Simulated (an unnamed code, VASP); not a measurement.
# Si3N4: VASP beside the unnamed code

```
Si N
1.0
     7.75224    0.00000    0.00000
    -3.87612    6.71364    0.00000
     0.00000    0.00000    5.61885
Si N
12 16
Direct
  0.08184 0.56959 0.19640
  0.48775 0.91816 0.19640
  0.91377 0.16719 0.98848
  0.56959 0.08184 0.69640
  0.08623 0.25342 0.48848
  0.16719 0.91377 0.48848
  0.43041 0.51224 0.19640
  0.74658 0.83281 0.48848
  0.91816 0.48775 0.69640
  0.51224 0.43041 0.69640
  0.83281 0.74658 0.98848
  0.25342 0.08623 0.98848
  0.34445 0.39000 0.46907
  0.04555 0.65555 0.46907
  0.39000 0.34445 0.96907
  0.61000 0.95445 0.46907
  0.00000 0.00000 0.98901
  0.99638 0.31473 0.73485
  0.00000 0.00000 0.48901
  0.66667 0.33333 0.64075
  0.68165 0.68527 0.23485
  0.65555 0.04555 0.96907
  0.95445 0.61000 0.96907
  0.33333 0.66667 0.14075
  0.00362 0.31835 0.23485
  0.31835 0.00362 0.73485
  0.68527 0.68165 0.73485
  0.31473 0.99638 0.23485
```

Alike in both runs: task electric field gradients; functional PBE; k mesh 4 × 4 × 5; occupations fermi-dirac, width 0.02 eV; no spin polarisation.

|  | VASP | unnamed code |
| --- | --- | --- |
| version | VASP 6.6.1 | unnamed code |
| potentials or method | VASP PAW PBE potentials, release 64 (Si, N) | plane-wave PAW, scalar-relativistic |
| plane-wave cutoff (eV) | 520 | 420 |
| valence electrons in the cell | 128 | 128 |

|  | VASP | unnamed code | unnamed code less VASP |
| --- | --- | --- | --- |
| gap on the k mesh at the Fermi level (eV) | 4.72 | 4.73 | +0.007 |
| pressure (GPa) | 5.4 | 5.7 | +0.29 |
| traceless stress, the component that is largest in VASP (GPa) | 0.10 | 0.13 | +0.031 |
| rms of the force components (eV/Å) | 0.048 | 0.051 | +0.0028 |
| size of Vzz on the site where it differs most (V/Å²) | 41.0 | 43.8 | +2.79 |

Atom by atom the forces differ by 0.004 eV/Å (rms over components).

Run times:

|  | VASP | unnamed code |
| --- | --- | --- |
| wall time | not given | 69 s |
| run on | 1 core | 1 thread |
| processor | AMD EPYC 7R43 (Zen 3) | Arm Neoverse V2 |
| launch command | `mpirun -np 1 vasp_std > vasp.out` | `dft run input.yaml --threads 1 --pin off --max-ram 2560MiB --backend cpu --events-out ev --progress --plain --runs-dir out` |

Each time is that of a single run on a host shared with other jobs, which can slow it. A time includes anything else that the run computed. The unnamed code was a development build. These times show the scale of the cost.
